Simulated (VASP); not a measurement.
# Os in VASP: a series of runs

The runs below take Os through single point, with PBEsol.

Everything below comes from runs of VASP 6.6.1. Logs are shortened: lines on timing, memory, paths and dates and some standing lists are left out, and cuts for length are marked.

## Step 1: The cell of the first run

It takes space group I4/mmm (No. 139, tetragonal). The conventional cell has a = 2.792 Å, b = 2.792 Å, c = 3.890 Å, α = 90.00°, β = 90.00°, γ = 90.00°. Within 3.7 Å of Os (site symmetry 4/mmm) lie 12 Os at 2.77 to 2.79 Å.

## Step 2: Single point, PBEsol (strain +0.015 along x and y, +0.000 along z)

Input file INCAR:

```
  PREC = Accurate
  ENCUT = 520
  EDIFF = 1E-6
  ISMEAR = 0
  SIGMA = 0.15
  LREAL = False
  LASPH = True
  NELM = 80
  ALGO = Normal
  ISIF = 2
  LWAVE = False
  LCHARG = False
  GGA = PS
  NBANDS = 10
```

Input file KPOINTS:

```
regular mesh
0
Gamma
  20 20 20
```

Input file POSCAR:

```
Os
1.0
    0.0000000000      1.9741750000      1.9450000000
    1.9741750000      0.0000000000      1.9450000000
    1.9741750000      1.9741750000      0.0000000000
Os
1
Direct
    0.0000000000      0.0000000000      0.0000000000
```

Potentials or basis: VASP PAW PBE potentials, release 64 (Os).

Command:

```sh
> cat potpaw_PBE.64/Os/POTCAR > POTCAR
> mpirun -np 1 vasp_std > vasp.out
```

OUTCAR:

```text
PREC = Accurate
   ENCUT = 520
   EDIFF = 1E-6
   ISMEAR = 0
   LREAL = False
   LASPH = True
   NELM = 80
   ISIF = 2
   GGA = PS

 ion  position               nearest neighbor table
   1  0.000  0.000  0.000-

  LATTYP: Found a body centered tetragonal cell.
 ALAT       =     2.7919050595
 C/A-ratio  =     1.3933138546

  Lattice vectors:

 A1 = (   0.0000000000,  -1.9741750000,  -1.9450000000)
 A2 = (   0.0000000000,   1.9741750000,  -1.9450000000)
 A3 = (   1.9741750000,   0.0000000000,   1.9450000000)

Analysis of symmetry for initial positions (statically):
=====================================================================
 Subroutine PRICEL returns:
 Original cell was already a primitive cell.

 Routine SETGRP: Setting up the symmetry group for a
 body centered tetragonal supercell.

 Subroutine GETGRP returns: Found 16 space group operations
 (whereof 16 operations were pure point group operations)
 out of a pool of 16 trial point group operations.

The static configuration has the point symmetry D_4h.

Analysis of symmetry for dynamics (positions and initial velocities):
=====================================================================
 Subroutine PRICEL returns:
 Original cell was already a primitive cell.

 Routine SETGRP: Setting up the symmetry group for a
 body centered tetragonal supercell.

 Subroutine GETGRP returns: Found 16 space group operations
 (whereof 16 operations were pure point group operations)
 out of a pool of 16 trial point group operations.

The dynamic configuration has the point symmetry D_4h.

 Subroutine INISYM returns: Found 16 space group operations
 (whereof 16 operations are pure point group operations),
 and found     1 'primitive' translations

----------------------------------------------------------------------------------------

                                     Primitive cell

  volume of cell :      15.1608

  direct lattice vectors                    reciprocal lattice vectors
     0.000000000  1.974175000  1.945000000    -0.253270353  0.253270353  0.257069409
     1.974175000  0.000000000  1.945000000     0.253270353 -0.253270353  0.257069409
     1.974175000  1.974175000  0.000000000     0.253270353  0.253270353 -0.257069409

  length of vectors
     2.771352004  2.771352004  2.791905059     0.440881418  0.440881418  0.440881418

  position of ions in fractional coordinates (direct lattice)
     0.000000000  0.000000000  0.000000000

  ion indices of the primitive-cell ions
   primitive index   ion index
                 1           1

----------------------------------------------------------------------------------------

 KPOINTS: regular mesh

Automatic generation of k-mesh.
 Grid dimensions read from file:
 generate k-points for:   20   20   20

 Generating k-lattice:

  Cartesian coordinates                     Fractional coordinates (reciprocal lattice)
    -0.012663518  0.012663518  0.012853470     0.050000000  0.000000000  0.000000000
     0.012663518 -0.012663518  0.012853470     0.000000000  0.050000000  0.000000000
     0.012663518  0.012663518 -0.012853470     0.000000000  0.000000000  0.050000000

  Length of vectors
     0.022044071  0.022044071  0.022044071

  Shift w.r.t. Gamma in fractional coordinates (k-lattice)
     0.000000000  0.000000000  0.000000000

 Subroutine IBZKPT returns following result:
 ===========================================

 Found    641 irreducible k-points:

 Following reciprocal coordinates:
            Coordinates               Weight
  0.000000  0.000000  0.000000      1.000000
  0.050000  0.000000  0.000000      8.000000
  0.100000 -0.000000  0.000000      8.000000
  0.150000 -0.000000  0.000000      8.000000
  0.200000 -0.000000  0.000000      8.000000
  0.250000  0.000000  0.000000      8.000000
[... 16 lines left out ...]
 -0.400000  0.050000  0.000000      8.000000
 -0.350000  0.050000  0.000000      8.000000
 [... further k-points ...]
   k-points           NKPTS =    641   k-points in BZ     NKDIM =    641   number of bands    NBANDS=     10
[... 45 lines left out ...]

 k-point     1 :       0.0000    0.0000    0.0000
  band No.  band energies     occupation
      1      -2.1434      2.00000
      2       5.2748      2.00000
      3       5.2748      2.00000
      4       5.4675      2.00000
      5       7.9207      1.75044
      6       8.1661      0.24504
      7      22.3180      0.00000
      8      27.4948      0.00000
      9      27.4948      0.00000
     10      27.9548      0.00000

 k-point     2 :       0.0500    0.0000    0.0000
  band No.  band energies     occupation
      1      -2.0356      2.00000
      2       5.2393      2.00000
      3       5.3234      2.00000
      4       5.4879      2.00000
      5       7.8897      1.85115
      6       8.1294      0.41407
      7      22.5146      0.00000
      8      27.0050      0.00000
      9      27.6793      0.00000
     10      28.0190      0.00000

 k-point     3 :       0.1000   -0.0000    0.0000
  band No.  band energies     occupation
      1      -1.7206      2.00000
      2       5.0932      2.00000
      3       5.4533      2.00000
      4       5.5964      2.00000
      5       7.8192      1.96500
      6       8.0405      1.01728
      7      23.0650      0.00000
      8      25.8093      0.00000
      9      28.2197      0.00000
     10      28.5346      0.00000

 k-point     4 :       0.1500   -0.0000    0.0000
  band No.  band energies     occupation
      1      -1.2267      2.00000
      2       4.8847      2.00000
      3       5.6113      2.00000
      4       5.7565      2.00000
      5       7.7786      1.98728
      6       7.9643      1.54073
      7      23.7801      0.00000
      8      24.5700      0.00000
      9      29.0784      0.00000
     10      29.3949      0.00000
[... 222 lines left out ...]
 k-point    22 :      -0.4500    0.0500    0.0000
  band No.  band energies     occupation
      1       1.0863      2.00000
      2       5.1972      2.00000
      3       5.2283      2.00000
      4       7.3469      2.00000
      5      10.0594      0.00000
      6      10.5004      0.00000
      7      16.1942      0.00000
      8      22.0863      0.00000
      9      27.4378      0.00000
     10      27.7038      0.00000

 k-point    23 :      -0.4000    0.0500    0.0000
  band No.  band energies     occupation
      1       1.0730      2.00000
      2       5.2652      2.00000
      3       5.3169      2.00000
      4       6.6862      2.00000
      5       9.6473      0.00000
      6      10.2344      0.00000
      7      17.2371      0.00000
      8      22.4275      0.00000
      9      27.7925      0.00000
     10      28.6198      0.00000

 k-point    24 :      -0.3500    0.0500    0.0000
  band No.  band energies     occupation
      1       0.9953      2.00000
      2       5.3924      2.00000
      3       5.4614      2.00000
      4       5.8127      2.00000
      5       9.0889      0.00000
      6       9.8021      0.00000
      7      18.6836      0.00000
      8      23.0827      0.00000
      9      28.5627      0.00000
     10      30.0007      0.00000

 [... further k-points ...]

------------------------ aborting loop because EDIFF is reached ----------------------------------------

  FORCE on cell =-STRESS in cart. coord.  units (eV):
  Direction    XX          YY          ZZ          XY          YZ          ZX
  --------------------------------------------------------------------------------------
  -------------------------------------------------------------------------------------
  Total       -2.8875630     -2.8875630     -2.5119076      0.0000000     -0.0000000      0.0000000
  in kB     -305.1554702   -305.1554702   -265.4564887      0.0000000     -0.0000000      0.0000000
  external PRESSURE =    -291.9224764 kB  Pullay stress =       0.0000000 kB

 VOLUME and BASIS-vectors are now :
 -----------------------------------------------------------------------------
  energy-cutoff  :      520.00
  volume of cell :       15.16
      direct lattice vectors                 reciprocal lattice vectors
     0.000000000  1.974175000  1.945000000    -0.253270353  0.253270353  0.257069409
     1.974175000  0.000000000  1.945000000     0.253270353 -0.253270353  0.257069409
     1.974175000  1.974175000  0.000000000     0.253270353  0.253270353 -0.257069409

 POSITION                                       TOTAL-FORCE (eV/Angst)
 -----------------------------------------------------------------------------------
      0.00000      0.00000      0.00000         0.000000      0.000000     -0.000000
 -----------------------------------------------------------------------------------
    total drift:                               -0.000000      0.000000     -0.000000

  FREE ENERGIE OF THE ION-ELECTRON SYSTEM (eV)
  ---------------------------------------------------
  free  energy   TOTEN  =       -11.9825528187 eV

  energy  without entropy=      -11.9702660605  energy(sigma->0) =      -11.97640944
```

Wall time 27 s (1 thread of Intel Xeon 8481C, shared host); peak memory 0.23 GiB.

What came out:

```yaml
Free_energy: -11.9826 eV
Pressure: -29.2 GPa
Band_gap_on_the_k_mesh: zero (bands 4 and 5 overlap by 3.82 eV)
```

Stress tensor (GPa, compression positive):
```
-30.52   0.00   0.00
  0.00 -30.52   0.00
  0.00   0.00 -26.55
```

Caveat: the cell differs from its parent crystal (strain +0.015 along x and y, +0.000 along z); the cell stands under tension; the PAW data sets were made with another functional, which shifts forces and pressure a little; spin-orbit coupling is left out, which moves the levels of the heavy elements.

## Step 3: Single point, PBEsol (strain -0.030 along x and y, -0.015 along z)

Input file INCAR:

```
SYSTEM = Os
PREC     = Accurate       ! precision mode
ENCUT    = 520            ! plane-wave cutoff, eV
EDIFF    = 1E-6           ! SCF threshold, eV
ISMEAR   = 0              ! smearing method
SIGMA    = 0.15           ! smearing width, eV
LREAL    = .FALSE.        ! projectors in reciprocal space
LASPH    = .TRUE.         ! aspherical terms in the spheres
NELM     = 80             ! most SCF steps
ALGO     = Fast           ! electronic algorithm
ISIF     = 2              ! what is computed and relaxed
LWAVE    = .FALSE.        ! write WAVECAR
LCHARG   = .FALSE.        ! write CHGCAR
GGA      = PS             ! functional
NBANDS   = 10             ! bands
```

Input file KPOINTS:

```
regular mesh
0
G
  20 20 20
  0 0 0
```

Input file POSCAR:

```
Os
1.0
    0.0000000000      1.8866500000      1.9158250000
    1.8866500000      0.0000000000      1.9158250000
    1.8866500000      1.8866500000      0.0000000000
Os
1
Direct
    0.0000000000      0.0000000000      0.0000000000
```

Potentials or basis: VASP PAW PBE potentials, release 64 (Os).

Command:

```sh
> cat potpaw_PBE.64/Os/POTCAR > POTCAR
> mpirun -np 1 vasp_std > vasp.out
```

It used 66 s of CPU time on 1 thread of Intel(R) Xeon(R) Processor (Emerald Rapids), with other jobs on the host.

The run converged. Its results:

* Free energy: -12.0890 eV
* Pressure: 10.9 GPa
* Band gap on the k mesh: zero (bands 4 and 5 overlap by 4.17 eV)

Stress tensor (GPa, compression positive):
```
12.64  0.00  0.00
 0.00 12.64  0.00
 0.00  0.00  7.32
```

Levels at points of the mesh, in eV from the Fermi level:
```
           k point  band 2  band 3  band 4  band 5  band 6  band 7
(0.00, 0.00, 0.00)   -3.32   -3.09   -3.09   -0.13    0.18   14.22
(0.50, 0.00, 0.00)   -3.45   -3.22   -0.29    2.49    2.62    9.31
(0.50, 0.50, 0.00)   -7.19    2.14    2.53    3.27    3.27   12.41
(0.50, 0.00, 0.50)   -7.21    2.48    2.51    3.16    3.40   12.20
```

Caveat: the cell differs from its parent crystal (strain -0.030 along x and y, -0.015 along z); the stress differs along the axes, from 7 to 13 GPa; the PAW data sets were made with another functional, which shifts forces and pressure a little; spin-orbit coupling is left out, which moves the levels of the heavy elements.

## Step 4: Single point, PBEsol (strain -0.015 along x and y, +0.015 along z)

Input file INCAR:

```
SYSTEM = Os
  PREC = Accurate
  ENCUT = 520
  EDIFF = 1E-6
  ISMEAR = 0
  SIGMA = 0.15
  LREAL = .False.
  LASPH = .True.
  NELM = 80
  ALGO = Fast
  ISIF = 2
  LWAVE = .False.
  LCHARG = .False.
  GGA = PS
  NBANDS = 10
```

Input file KPOINTS:

```
regular mesh
0
Gamma
  20 20 20
  0 0 0
```

Input file POSCAR:

```
Os
1.0
    0.0000000000      1.9158250000      1.9741750000
    1.9158250000      0.0000000000      1.9741750000
    1.9158250000      1.9158250000      0.0000000000
Os
1
Direct
    0.0000000000      0.0000000000      0.0000000000
```

Command:

```sh
> cat potpaw_PBE.64/Os/POTCAR > POTCAR
> mpirun -np 1 vasp_std > vasp.out
```

Wall time 53 s (1 thread of Intel Xeon 8481C, shared host); peak memory 0.21 GiB.

The run converged. Its results:

```
Free energy            : -12.0690 eV
Pressure               : -14.6 GPa
Band gap on the k mesh : zero (bands 4 and 5 overlap by 3.91 eV)
```

Stress tensor (GPa, compression positive):
```
-11.49   0.00   0.00
  0.00 -11.49   0.00
  0.00   0.00 -20.78
```

Levels at points of the mesh, in eV from the Fermi level:
```tsv
k point	band 1	band 2	band 3	band 4	band 5	band 6	band 7	band 8	band 9
(0.00, 0.00, 0.00)	-10.59	-3.17	-2.75	-2.75	-0.27	0.28	14.27	19.21	20.18
(0.50, 0.00, 0.00)	-7.45	-3.25	-2.82	-0.27	2.18	2.42	8.52	13.75	19.78
(0.50, 0.50, 0.00)	-7.32	-6.58	1.81	2.29	2.93	2.93	11.14	12.36	12.36
(0.50, 0.00, 0.50)	-7.29	-6.60	2.24	2.44	2.74	3.18	11.64	11.93	12.02
```

Caveat: the cell differs from its parent crystal (strain -0.015 along x and y, +0.015 along z); the stress differs along the axes, from -21 to -11 GPa; the PAW data sets were made with another functional, which shifts forces and pressure a little; spin-orbit coupling is left out, which moves the levels of the heavy elements.

## Step 5: Single point, PBEsol (strain +0.015 along x and y, -0.015 along z)

Input file INCAR:

```
PREC = Accurate ; ENCUT = 520
EDIFF = 1E-6 ; ISMEAR = 0
SIGMA = 0.15 ; LREAL = False
LASPH = True ; NELM = 80
ALGO = Fast ; ISIF = 2
LWAVE = False ; LCHARG = False
GGA = PS ; NBANDS = 10
```

Input file KPOINTS:

```
Automatic mesh
0
Gamma
  20 20 20
```

Input file POSCAR:

```
Os
1.0
    0.0000000000      1.9741750000      1.9158250000
    1.9741750000      0.0000000000      1.9158250000
    1.9741750000      1.9741750000      0.0000000000
Os
1
Direct
    0.0000000000      0.0000000000      0.0000000000
```

Command:

```sh
> cat potpaw_PBE.64/Os/POTCAR > POTCAR
> mpirun -np 1 vasp_std > vasp.out
```

Run time: 55 s. Hardware: 1 thread of Intel Xeon 8481C, shared host; peak memory 0.22 GiB.

Results (log left out):

| Quantity | Value |
| --- | --- |
| Free energy | -12.0146 eV |
| Pressure | -24.6 GPa |
| Band gap on the k mesh | zero (bands 4 and 5 overlap by 4.02 eV) |

Stress tensor (GPa, compression positive):
```
-27.52   0.00   0.00
  0.00 -27.52   0.00
  0.00   0.00 -18.70
```

Levels at points of the mesh, in eV from the Fermi level:
| k point | band 2 | band 3 | band 4 | band 5 | band 6 | band 7 |
| --- | --- | --- | --- | --- | --- | --- |
| (0.00, 0.00, 0.00) | -2.89 | -2.89 | -2.50 | -0.25 | 0.25 | 14.29 |
| (0.50, 0.00, 0.00) | -3.11 | -2.69 | -0.24 | 2.06 | 2.31 | 8.15 |
| (0.50, 0.50, 0.00) | -6.34 | 2.14 | 2.59 | 2.82 | 2.82 | 11.46 |
| (0.50, 0.00, 0.50) | -6.30 | 1.97 | 2.14 | 2.60 | 2.98 | 10.94 |

Caveat: the cell differs from its parent crystal (strain +0.015 along x and y, -0.015 along z); the stress differs along the axes, from -28 to -19 GPa; the PAW data sets were made with another functional, which shifts forces and pressure a little; spin-orbit coupling is left out, which moves the levels of the heavy elements.

## Step 6: Single point, PBEsol (strain +0.030 along x and y, +0.030 along z)

Input file INCAR:

```
ALGO     = Fast           # electronic algorithm
EDIFF    = 1E-6           # SCF threshold, eV
ENCUT    = 520            # plane-wave cutoff, eV
GGA      = PS             # functional
ISIF     = 2              # what is computed and relaxed
ISMEAR   = 0              # smearing method
LASPH    = T              # aspherical terms in the spheres
LCHARG   = F              # write CHGCAR
LREAL    = F              # projectors in reciprocal space
LWAVE    = F              # write WAVECAR
NBANDS   = 10             # bands
NELM     = 80             # most SCF steps
PREC     = Accurate       # precision mode
SIGMA    = 0.15           # smearing width, eV
```

Input file KPOINTS:

```
k-points
0
Gamma
  20 20 20
```

Input file POSCAR:

```
Os
1.0
    0.0000000000      2.0033500000      2.0033500000
    2.0033500000      0.0000000000      2.0033500000
    2.0033500000      2.0033500000      0.0000000000
Os
1
Direct
    0.0000000000      0.0000000000      0.0000000000
```

Potentials or basis: VASP PAW PBE potentials, release 64 (Os).

Command:

```sh
> cat potpaw_PBE.64/Os/POTCAR > POTCAR
> mpirun -np 1 vasp_std > vasp.out
```

Wall time 28 s (1 thread of Intel Xeon 8481C, shared host); peak memory 0.17 GiB.

Results (log left out):

* Free energy: -11.7744 eV
* Pressure: -43.2 GPa
* Band gap on the k mesh: zero (bands 4 and 5 overlap by 3.36 eV)

Levels at points of the mesh, in eV from the Fermi level:
```
           k point  band 1  band 2  band 3  band 4  band 5  band 6  band 7  band 8  band 9
(0.00, 0.00, 0.00)   -9.67   -2.48   -2.48   -2.48   -0.01   -0.01   14.27   19.27   19.27
(0.50, 0.00, 0.00)   -6.56   -2.59   -2.59   -0.17    1.92    1.92    7.29   13.77   18.92
(0.50, 0.50, 0.00)   -6.30   -5.67    1.88    2.07    2.46    2.46   10.08   11.35   11.35
```

Caveat: the cell differs from its parent crystal (strain +0.030 along x and y, +0.030 along z); the cell stands under tension; the PAW data sets were made with another functional, which shifts forces and pressure a little; spin-orbit coupling is left out, which moves the levels of the heavy elements.

## Step 7: Overview

| cell | gap on the mesh (eV) | pressure (GPa) |
| --- | --- | --- |
| a = 2.771, b = 2.771, c = 2.792 Å, angles 59.8, 59.8, 60.5°, 1 atom | none | -29.2 |
| a = 2.689, b = 2.689, c = 2.668 Å, angles 60.3, 60.3, 59.5°, 1 atom | none | 10.9 |
| a = 2.751, b = 2.751, c = 2.709 Å, angles 60.5, 60.5, 59.0°, 1 atom | none | -14.6 |
| a = 2.751, b = 2.751, c = 2.792 Å, angles 59.5, 59.5, 61.0°, 1 atom | none | -24.6 |
| a = 2.833 Å, angles 60.0°, 1 atom | none | -43.2 |

Alike in all rows: task single point; level PBEsol; potentials or basis VASP PAW PBE potentials, release 64 (Os); no spin polarisation; k mesh 20 × 20 × 20; cutoff (eV) 520; smearing gaussian 0.15 eV.

Caveats: the PAW data sets were made with another functional, which shifts forces and pressure a little; spin-orbit coupling is left out, which moves the levels of the heavy elements; the cell stands under tension (at least some runs); the stress differs along the axes, from 7 to 13 GPa (at least some runs); the stress differs along the axes, from -21 to -11 GPa (at least some runs); the stress differs along the axes, from -28 to -19 GPa (at least some runs).

Total energies depend on the potentials used, so only differences within one code and one set of settings carry meaning.
